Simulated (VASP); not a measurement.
A run of VASP 6.6.1 is set up as follows.

The input INCAR:

```
ALGO = Normal
EDIFF = 1E-6
EDIFFG = -0.04
ENCUT = 600
GGA = PE
IBRION = 2
ISIF = 3
ISMEAR = 0
LASPH = True
LCHARG = False
LREAL = False
LWAVE = False
NELM = 80
NSW = 90
PREC = Accurate
SIGMA = 0.1
```

KPOINTS

```
k-points
0
Gamma
  4 4 4
```

The input POSCAR:

```
PbS5
1.0
    0.0000000000      5.4391996700      5.4391996700
    5.4391996700      0.0000000000      5.4391996700
    5.4391996700      5.4391996700      0.0000000000
Pb S
1 5
Direct
    0.5000000000      0.5000000000      0.5000000000
    0.3866994700      0.3866994700      0.3866994700
    0.3866994700      0.3866994700      0.8399016000
    0.3866994700      0.8399016000      0.3866994700
    0.8399016000      0.3866994700      0.3866994700
    0.7500000000      0.7500000000      0.7500000000
```

Potentials or basis: VASP PAW PBE potentials, release 64 (Pb_d, S).

Command:

```sh
$ cat potpaw_PBE.64/Pb_d/POTCAR potpaw_PBE.64/S/POTCAR > POTCAR
$ mpirun -np 1 vasp_std > vasp.out
```

What does it give for the relaxed cell?

a = 6.827 Å, b = 6.827 Å, c = 6.827 Å, α = 60.00°, β = 60.00°, γ = 60.00°.

Predict the relaxed volume.

37.50 Å³/atom.

Final structure:
```cif
data_structure
_symmetry_space_group_name_H-M 'P 1'
_symmetry_Int_Tables_number 1
_cell_length_a 6.8272
_cell_length_b 6.8272
_cell_length_c 6.8272
_cell_angle_alpha 60.000
_cell_angle_beta 60.000
_cell_angle_gamma 60.000
_cell_volume 225.01
loop_
_atom_site_label
_atom_site_type_symbol
_atom_site_fract_x
_atom_site_fract_y
_atom_site_fract_z
_atom_site_occupancy
Pb1 Pb 0.50000 0.50000 0.50000 1
S1 S 0.34156 0.34156 0.34156 1
S2 S 0.34156 0.34156 0.97531 1
S3 S 0.34156 0.97531 0.34156 1
S4 S 0.97531 0.34156 0.34156 1
S5 S 0.75000 0.75000 0.75000 1
```

Caveat: the volume moved by over 15 % at a fixed basis, so the end points are rough.

The PBE cell relaxation behind this (6 atoms in its input) took 31 min of wall time on one MPI rank of Intel Xeon 6975P-C (Granite Rapids). The host was shared with other jobs.
